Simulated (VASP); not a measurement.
# BaZrO3 (Pm-3m) in VASP: a series of runs, part 2 of 2

VASP 6.6.1. The steps go on from the part before.

## 3. Single point, LDA

INCAR

```
SYSTEM = BaZrO3
PREC = Accurate
ENCUT = 600
EDIFF = 1E-6
ISMEAR = 0
SIGMA = 0.02
LREAL = .FALSE.
LASPH = .TRUE.
NELM = 120
ALGO = Normal
ISIF = 2
LWAVE = .FALSE.
LCHARG = .TRUE.
GGA = CA
LELF = .TRUE.
LVHAR = .TRUE.
NBANDS = 28
GGA_COMPAT = .FALSE.
```

KPOINTS

```
Automatic mesh
0
G
  6 6 6
  0 0 0
```

POSCAR

```
BaZrO3
1.0
    4.1475222324      0.0000000000      0.0000000000
    0.0000000000      4.1475222324      0.0000000000
    0.0000000000      0.0000000000      4.1475222324
Ba O Zr
1 3 1
Direct
    0.0000000000      0.0000000000      0.0000000000
    0.5000000000      0.5000000000      0.0000000000
    0.0000000000      0.5000000000      0.5000000000
    0.5000000000      0.0000000000      0.5000000000
    0.5000000000      0.5000000000      0.5000000000
```

Potentials or basis: VASP PAW LDA potentials, release 64 (Ba_sv, O, Zr_sv).

The run is started by

```bash
$ cat potpaw_LDA.64/Ba_sv/POTCAR potpaw_LDA.64/O/POTCAR potpaw_LDA.64/Zr_sv/POTCAR > POTCAR
$ mpirun -np 1 vasp_std > vasp.out
```

OUTCAR:

```text
SYSTEM = BaZrO3
   PREC = Accurate
   ENCUT = 600
   EDIFF = 1E-6
   ISMEAR = 0
   LREAL = .FALSE.
   LASPH = .TRUE.
   NELM = 120
   ISIF = 2
   GGA = CA

 ion  position               nearest neighbor table
   1  0.000  0.000  0.000-   2 2.93   3 2.93   4 2.93   3 2.93   4 2.93   2 2.93   3 2.93   3 2.93
                             2 2.93   4 2.93   4 2.93   2 2.93   5 3.59   5 3.59   5 3.59   5 3.59
   2  0.500  0.500  0.000-   5 2.07   5 2.07   1 2.93   1 2.93   1 2.93   1 2.93
   3  0.000  0.500  0.500-   5 2.07   5 2.07   1 2.93   1 2.93   1 2.93   1 2.93
   4  0.500  0.000  0.500-   5 2.07   5 2.07   1 2.93   1 2.93   1 2.93   1 2.93
   5  0.500  0.500  0.500-   2 2.07   3 2.07   4 2.07   2 2.07   4 2.07   3 2.07   1 3.59   1 3.59
                             1 3.59   1 3.59   1 3.59   1 3.59   1 3.59   1 3.59

  LATTYP: Found a simple cubic cell.
 ALAT       =     4.1475222324

  Lattice vectors:

 A1 = (   4.1475222324,   0.0000000000,   0.0000000000)
 A2 = (   0.0000000000,   4.1475222324,   0.0000000000)
 A3 = (   0.0000000000,   0.0000000000,   4.1475222324)

Analysis of symmetry for initial positions (statically):
=====================================================================
 Subroutine PRICEL returns:
 Original cell was already a primitive cell.

 Routine SETGRP: Setting up the symmetry group for a
 simple cubic supercell.

 Subroutine GETGRP returns: Found 48 space group operations
 (whereof 48 operations were pure point group operations)
 out of a pool of 48 trial point group operations.

The static configuration has the point symmetry O_h .

Analysis of symmetry for dynamics (positions and initial velocities):
=====================================================================
 Subroutine PRICEL returns:
 Original cell was already a primitive cell.

 Routine SETGRP: Setting up the symmetry group for a
 simple cubic supercell.

 Subroutine GETGRP returns: Found 48 space group operations
 (whereof 48 operations were pure point group operations)
 out of a pool of 48 trial point group operations.

The dynamic configuration has the point symmetry O_h .

 Subroutine INISYM returns: Found 48 space group operations
 (whereof 48 operations are pure point group operations),
 and found     1 'primitive' translations

----------------------------------------------------------------------------------------

                                     Primitive cell

  volume of cell :      71.3454

  direct lattice vectors                    reciprocal lattice vectors
     4.147522232  0.000000000  0.000000000     0.241107809  0.000000000  0.000000000
     0.000000000  4.147522232  0.000000000     0.000000000  0.241107809  0.000000000
     0.000000000  0.000000000  4.147522232     0.000000000  0.000000000  0.241107809

  length of vectors
     4.147522232  4.147522232  4.147522232     0.241107809  0.241107809  0.241107809

  position of ions in fractional coordinates (direct lattice)
     0.000000000  0.000000000  0.000000000
     0.500000000  0.500000000  0.000000000
     0.000000000  0.500000000  0.500000000
     0.500000000  0.000000000  0.500000000
     0.500000000  0.500000000  0.500000000

  ion indices of the primitive-cell ions
   primitive index   ion index
                 1           1
                 2           2
[... 31 lines left out ...]
            Coordinates               Weight
  0.000000  0.000000  0.000000      1.000000
  0.166667  0.000000  0.000000      6.000000
  0.333333  0.000000  0.000000      6.000000
  0.500000  0.000000  0.000000      3.000000
  0.166667  0.166667  0.000000     12.000000
  0.333333  0.166667  0.000000     24.000000
[... 12 lines left out ...]
  0.500000  0.500000  0.333333      6.000000
  0.500000  0.500000  0.500000      1.000000
   k-points           NKPTS =     20   k-points in BZ     NKDIM =     20   number of bands    NBANDS=     28
   number of dos      NEDOS =    301   number of ions     NIONS =      5
   total plane-waves  NPLWV =  46656
   dimension x,y,z NGX =    36 NGY =   36 NGZ =   36
   dimension x,y,z NGXF=    72 NGYF=   72 NGZF=   72
   ions per type =               1   3   1
   NGX,Y,Z   is equivalent  to a cutoff of  14.43, 14.43, 14.43 a.u.
   NGXF,Y,Z  is equivalent  to a cutoff of  28.86, 28.86, 28.86 a.u.
 SYSTEM =  BaZrO3
   PREC   = accura    normal or accurate (medium, high low for compatibility)
   ISTART =      0    job   : 0-new  1-cont  2-samecut
   ICHARG =      2    charge: 1-file 2-atom 10-const
   ISPIN  =      1    spin polarized calculation?
   LNONCOLLINEAR =      F non collinear calculations
   LSORBIT =      F    spin-orbit coupling
   LASPH  =      T    aspherical Exc in radial PAW
   ENCUT  =  600.0 eV  44.10 Ry    6.64 a.u.   8.28  8.28  8.28*2*pi/ulx,y,z
   NELM   =    120;   NELMIN=  2; NELMDL= -5     # of ELM steps
   EDIFF  = 0.1E-05   stopping-criterion for ELM
   LREAL  =      F    real-space projection
   EDIFFG = 0.1E-04   stopping-criterion for IOM
   NSW    =      0    number of steps for IOM
   IBRION =     -1    ionic relax: 0-MD 1-quasi-New 2-CG
   NFREE  =      0    steps in history (QN), initial steepest desc. (CG)
   ISIF   =      2    stress and relaxation
   ISYM   =      2    0-nonsym 1-usesym 2-fastsym
   POTIM  = 0.5000    time-step for ionic-motion
   TEBEG  =    0.0;   TEEND  =   0.0 temperature during run
   PSTRESS=    0.0 pullay stress
   NELECT =      40.0000    total number of electrons
   NUPDOWN=      -1.0000    fix difference up-down
   EMIN   =  10.00;   EMAX   =-10.00  energy-range for DOS
   EFERMI =   0.00;   METHOD = LEGACY
   ISMEAR =     0;   SIGMA  =   0.02  broadening in eV -4-tet -1-fermi 0-gaus
   EFERMI_NEDOS =   21; number of points for ismear=-14 and -15
   IALGO  =     38    algorithm
   IMIX   =      4    mixing-type and parameters
     AMIX     =   0.40;   BMIX     =  1.00
     AMIX_MAG =   1.60;   BMIX_MAG =  1.00
  volume/ion in A,a.u.               =      14.27        96.29
  Fermi-wavevector in a.u.,A,eV,Ry     =   1.349914  2.550968 24.793459  1.822268
  Thomas-Fermi vector in A             =   2.477462
   LORBIT       =      0    0 simple, 1 ext, 2 COOP (PROOUT), +10 PAW based schemes
   GGA     = CA    functional components
   LHFCALC =     F    Hartree Fock is set to
   AEXX    =    0.0000 exact exchange contribution
   IVDW    =     0    specifies the selected vdW correction
   LEPSILON=     F    determine dielectric tensor
   LRPA    =     F    only Hartree local field effects (RPA)
 non-spin polarized calculation
 Gauss-broadening in eV      SIGMA  =   0.02
  energy-cutoff  :      600.00
  volume of cell :       71.35
 maximum number of plane-waves:      2408
 NGX is ok and might be reduce to    36
   NGX = 17   NGY = 17   NGZ = 17

 number of electron      39.9999990 magnetization

 Free energy of the ion-electron system (eV)
  ---------------------------------------------------
  ext. energy  EPLUGINS =         0.00000000
  ---------------------------------------------------
  free energy    TOTEN  =       -45.74521533 eV

  energy without entropy =      -45.74521533  energy(sigma->0) =      -45.74521533

 E-fermi :   3.9597     XC(G=0): -11.3936

 val. band max:        3.7009467217   @ k =   0.5000   0.5000   0.5000
 cond. band min:       6.8341851681   @ k =   0.0000   0.0000   0.0000
 fundamental gap:      3.1332384465
 Fermi energy:         3.9596892948

 k-point     1 :       0.0000    0.0000    0.0000
  band No.  band energies     occupation
      1     -42.7663      2.00000
      2     -21.3418      2.00000
      3     -21.1511      2.00000
      4     -21.1511      2.00000
      5     -21.1511      2.00000
      6     -12.4086      2.00000
[... 609 lines left out ...]
     27      13.0854      0.00000
     28      13.0854      0.00000

------------------------ aborting loop because EDIFF is reached ----------------------------------------

  FORCE on cell =-STRESS in cart. coord.  units (eV):
  Direction    XX          YY          ZZ          XY          YZ          ZX
  --------------------------------------------------------------------------------------
  -------------------------------------------------------------------------------------
  Total        0.5908219      0.5908219      0.5908219     -0.0000000      0.0000000     -0.0000000
  in kB       13.2678629     13.2678629     13.2678629     -0.0000000      0.0000000     -0.0000000
  external PRESSURE =      13.2678629 kB  Pullay stress =       0.0000000 kB

 VOLUME and BASIS-vectors are now :
 -----------------------------------------------------------------------------
  energy-cutoff  :      600.00
  volume of cell :       71.35
      direct lattice vectors                 reciprocal lattice vectors
     4.147522232  0.000000000  0.000000000     0.241107809  0.000000000  0.000000000
     0.000000000  4.147522232  0.000000000     0.000000000  0.241107809  0.000000000
     0.000000000  0.000000000  4.147522232     0.000000000  0.000000000  0.241107809

 POSITION                                       TOTAL-FORCE (eV/Angst)
 -----------------------------------------------------------------------------------
      0.00000      0.00000      0.00000         0.000000      0.000000      0.000000
      2.07376      2.07376      0.00000         0.000000      0.000000      0.000000
      0.00000      2.07376      2.07376         0.000000      0.000000      0.000000
      2.07376      0.00000      2.07376         0.000000      0.000000      0.000000
      2.07376      2.07376      2.07376         0.000000      0.000000      0.000000
 -----------------------------------------------------------------------------------
    total drift:                                0.000000      0.000000      0.000000

  FREE ENERGIE OF THE ION-ELECTRON SYSTEM (eV)
  ---------------------------------------------------
  free  energy   TOTEN  =       -45.7452153338 eV

  energy  without entropy=      -45.7452153338  energy(sigma->0) =      -45.74521533
```

Wall time 33 s (1 thread of Intel Xeon 8481C, shared host); peak memory 0.2 GiB.

Results:

| Item | Value |
| --- | --- |
| Free energy | -45.7452 eV |
| Pressure | 1.3 GPa |
| Band gap on the k mesh | 3.13 eV (least direct gap 3.31 eV) |

Levels at points of the mesh, in eV from the valence-band top:
```
           k point  band 17  band 18  band 19  band 20  band 21  band 22  band 23  band 24
(0.00, 0.00, 0.00)    -1.05    -0.18    -0.18    -0.18     3.13     3.13     3.13     4.55
(0.50, 0.00, 0.00)    -1.81    -1.81    -0.40    -0.40     3.62     5.86     5.86     6.45
(0.50, 0.50, 0.00)    -0.93    -0.93    -0.70    -0.08     5.83     5.83     6.57     6.66
(0.50, 0.50, 0.50)    -2.57     0.00     0.00     0.00     6.04     6.04     6.04     7.25
```

Caveat: spin-orbit coupling is left out, which moves the levels of the heavy elements.
